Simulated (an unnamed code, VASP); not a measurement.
**MgO in VASP and in the unnamed code**

Contents of INCAR:

```
SYSTEM = MgO
PREC = Accurate ; ENCUT = 840
EDIFF = 1E-6 ; ISMEAR = -1
SIGMA = 0.01 ; LREAL = .FALSE.
LASPH = .TRUE. ; NELM = 120
ALGO = Normal ; ISIF = 2
LWAVE = .FALSE. ; LCHARG = .TRUE.
GGA = CA ; LELF = .TRUE.
LVHAR = .TRUE. ; NBANDS = 15
GGA_COMPAT = .FALSE.
```

KPOINTS

```
regular mesh
0
G
  8 8 8
  0 0 0
```

POSCAR

```
MgO
1.0
    0.0000000000      2.1100000000      2.1100000000
    2.1100000000      0.0000000000      2.1100000000
    2.1100000000      2.1100000000      0.0000000000
Mg O
1 1
Direct
    0.0000000000      0.0000000000      0.0000000000
    0.5000000000      0.5000000000      0.5000000000
```

Input for the unnamed code:

```yaml
crystal:
  lattice:
    - [0.0, 2.11, 2.11]
    - [2.11, 0.0, 2.11]
    - [2.11, 2.11, 0.0]
  atoms:
    - { symbol: Mg, position: [0.0, 0.0, 0.0] }
    - { symbol: O, position: [0.5, 0.5, 0.5] }
hamiltonian:
  xc: lda
  pseudopotentials: { kind: paw }
basis:
  ecutwfc: 420
kpoints:
  mp_grid: { grid: [8, 8, 8] }
scf:
  occupations: { method: fermi_dirac, width: 0.01 }
  lower_state_search: "off"
  algorithm: density_mixing
  max_iter: 100
  mixing: {}
output:
  forces: true
  stress: true
```

Alike in both runs: task single point; functional LDA; k mesh 8 × 8 × 8; occupations fermi-dirac, width 0.01 eV; no spin polarisation.

|  | VASP | unnamed code |
| --- | --- | --- |
| version | VASP 6.6.1 | unnamed code |
| potentials or method | VASP PAW LDA potentials, release 64 (Mg_sv, O) | PAW, plane waves, scalar-relativistic |
| plane-wave cutoff (eV) | 840 | 420 |
| valence electrons in the cell | 16 | 16 |

|  | VASP | unnamed code | unnamed code less VASP |
| --- | --- | --- | --- |
| pressure (GPa) | -6.4 | -6.9 | -0.50 |

LDA's correlation is that of Perdew and Zunger in VASP and of Perdew and Wang (1992) in the unnamed code.

Cost of the runs:

- unnamed code: 0.45 s of wall time on 2 threads of an Arm Neoverse V1, started by `dft run input.yaml --threads 2 --pin off --max-ram 5120MiB --backend cpu --events-out ev --progress --plain --runs-dir out`.

Each time is that of a single run on a shared host, so it is rough. A run may also have computed things that aren't shown. The unnamed code was a development build.
